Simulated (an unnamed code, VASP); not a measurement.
# SiC: VASP beside the unnamed code

```
Si C
1.0
     3.09127    0.00000    0.00000
    -1.54564    2.67712    0.00000
     0.00000    0.00000   22.00500
Si C
1 1
Direct
  0.33333 0.66667 0.68116
  0.00000 0.00000 0.68246
```

Alike in both runs: task single point; functional PBE; dispersion D3(BJ); k mesh 12 × 12 × 1; occupations gaussian, width 0.04 eV; no spin polarisation.

|  | VASP | unnamed code |
| --- | --- | --- |
| version | VASP 6.6.1 | unnamed code |
| potentials or method | VASP PAW PBE potentials, release 64 (Si, C), cutoff 520 eV | scalar-relativistic, plane waves, PAW |
| valence electrons in the cell | 8 | 8 |

The unnamed code gave:

```
gap on the k mesh at the Fermi level (eV) : 2.55
least direct gap on the mesh (eV)         : 2.57
rms of the force components (eV/Å)        : 0.092
```

Question: Which values does VASP return?

Answer: gap on the k mesh at the Fermi level (eV): 2.54; least direct gap on the mesh (eV): 2.56; rms of the force components (eV/Å): 0.093.

Atom by atom the forces differ by 0.001 eV/Å (rms over components).

How long it took:

|  | VASP | unnamed code |
| --- | --- | --- |
| wall time | not given | 2.7 s |
| run on | 1 core | 2 threads |
| processor | Intel Xeon 8259CL | Intel Xeon Platinum 8488C (Sapphire Rapids) |
| launch command | `mpirun -np 1 vasp_std > vasp.out` | `dft run input.yaml --threads 2 --pin off --max-ram 5120MiB --backend cpu --events-out ev --progress --plain --runs-dir out` |

Each time is that of a single run on a shared host, so it is rough. A time includes anything else that the run computed. The unnamed code was a development build.
